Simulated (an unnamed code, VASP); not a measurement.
# One calculation of LiNbZnO4, two programs

```
Li Nb Zn O
1.0
     6.17185    0.00000    0.00000
     0.00000    6.17185    0.00000
     0.00000    0.00000    8.50539
Li Nb Zn O
4 4 4 16
Cartesian
  1.3543 0.0000 2.1263
  0.0000 1.3543 0.0000
  0.0000 4.8176 4.2527
  4.8176 0.0000 6.3790
  4.8562 3.0859 6.3790
  1.3156 3.0859 2.1263
  3.0859 4.8562 4.2527
  3.0859 1.3156 0.0000
  1.5991 1.5991 5.3159
  1.5991 4.5727 7.4422
  4.5727 4.5727 1.0632
  4.5727 1.5991 3.1895
  1.6407 3.1931 4.1127
  3.1931 4.5311 6.2390
  2.9787 1.6407 1.9863
  4.5311 3.1931 4.3927
  4.5311 2.9787 8.3654
  0.1027 4.5468 2.0987
  2.9787 4.5311 2.2663
  3.1931 1.6407 6.5190
  1.6251 0.1027 8.4778
  6.0692 1.6251 6.3514
  4.5468 0.1027 0.0276
  1.6251 6.0692 4.2803
  6.0692 4.5468 6.4067
  4.5468 6.0692 4.2251
  0.1027 1.6251 2.1540
  1.6407 2.9787 0.1400
```

Alike in both runs: task electric field gradients; functional r2SCAN; k mesh 4 × 4 × 3; occupations fermi-dirac, width 0.02 eV; no spin polarisation.

```csv
,VASP,unnamed code
version,VASP 6.6.1,unnamed code
potentials or method,"VASP PAW PBE potentials, release 64 (Li_sv, Nb_sv, Zn, O)","plane-wave PAW, scalar-relativistic"
plane-wave cutoff (eV),520,500
valence electrons in the cell,208,208
```

|  | VASP | unnamed code | unnamed code less VASP |
| --- | --- | --- | --- |
| gap on the k mesh at the Fermi level (eV) | 3.27 | 3.29 | +0.013 |
| rms of the force components (eV/Å) | 0.290 | 0.288 | -0.0022 |
| size of Vzz on the site where it differs most (V/Å²) | 32.3 | 31.0 | -1.25 |

VASP's potentials were made for PBE, not for r2SCAN. Atom by atom the forces differ by 0.019 eV/Å (rms over components).

Noted on VASP's run: the cutoff is under 1.25 times that of the potentials, so the pressure is a little rough.

Run times:

|  | VASP | unnamed code |
| --- | --- | --- |
| wall time | not given | 66 s |
| run on | 1 core | 1 thread |
| processor | Intel Xeon 6975P-C (Granite Rapids) | Intel Xeon 6975P-C (Granite Rapids) |
| launch command | `mpirun -np 1 vasp_std > vasp.out` | `dft run input.yaml --threads 1 --pin off --max-ram 2560MiB --backend cpu --events-out ev --progress --plain --runs-dir out` |

Each run was timed once on a shared host, so it is rough. A time includes anything else that the run computed. The unnamed code was a development build.
